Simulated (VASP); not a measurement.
Mg3Sn2N2:

```
Mg Sn N
1.0
     3.40000    0.00000    0.00000
    -1.70000    2.94449    0.00000
     0.00000    0.00000   12.17000
Mg Sn N
3 2 2
Direct
  0.00000 0.00000 0.00000
  0.66667 0.33333 0.19300
  0.33333 0.66667 0.80700
  0.33333 0.66667 0.40100
  0.66667 0.33333 0.59900
  0.33333 0.66667 0.09500
  0.66667 0.33333 0.90500
```

```yaml
Program: VASP 6.6.1
Task: relaxation of cell and atoms
Functional: PBE
Potentials_or_basis: VASP PAW PBE potentials, release 64 (Mg_sv, Sn_d, N)
Cutoff: 840 eV
k_mesh: 5 × 5 × 2
Occupations: gaussian, width 0.2 eV
Spin: no spin polarisation
```

At the start: pressure -4.4 GPa; volume 17.41 Å³/atom.

How do energy, volume and symmetry change on relaxing?

Over 10 steps the energy falls by 156.8 meV/atom and the volume is 16.84 Å³/atom (-3.2 %); space group P-3m1 (No. 164, to 0.1 Å) before and after.

Step by step:
```tsv
step	energy change (eV)	largest force (eV/Å)	pressure (GPa)	volume (Å³)
1	0.0000	2.0080	-4.35	121.84
2	-0.7318	1.2080	1.41	113.68
3	-0.8270	0.5965	5.71	109.64
4	-1.0635	0.2530	1.59	115.89
5	-1.0667	0.3572	1.16	116.77
6	-1.0835	0.2157	-0.56	118.69
7	-1.0837	0.1979	-0.47	118.52
8	-1.0908	0.1561	-0.13	118.05
9	-1.0945	0.0847	0.35	117.29
10	-1.0979	0.0485	0.06	117.90
```

Final structure:
```yaml
crystal:
  lattice:
    - [3.35225, 0.00000, 0.00000]
    - [-1.67612, 2.90313, 0.00000]
    - [0.00000, 0.00000, 12.11447]
  atoms:
    - { symbol: Mg, position: [0.00000, 0.00000, 0.00000] }
    - { symbol: Mg, position: [0.66667, 0.33333, 0.17094] }
    - { symbol: Mg, position: [0.33333, 0.66667, 0.82906] }
    - { symbol: Sn, position: [0.33333, 0.66667, 0.39390] }
    - { symbol: Sn, position: [0.66667, 0.33333, 0.60610] }
    - { symbol: N, position: [0.33333, 0.66667, 0.10992] }
    - { symbol: N, position: [0.66667, 0.33333, 0.89008] }
```

Caveat: the k points lie up to 0.43 Å⁻¹ apart in the final cell, too coarse for converged energies and pressures of a metal; the relaxation stopped at a loose force limit of 0.08 eV/Å, so its end isn't a converged minimum.

Timing: the PBE cell relaxation behind this (7 atoms in its input) took 17 min (wall time) on one MPI rank of Intel Xeon Platinum 8259CL (Skylake/Cascade Lake). Command: `mpirun -np 1 vasp_std > vasp.out`. The host was shared with other jobs.
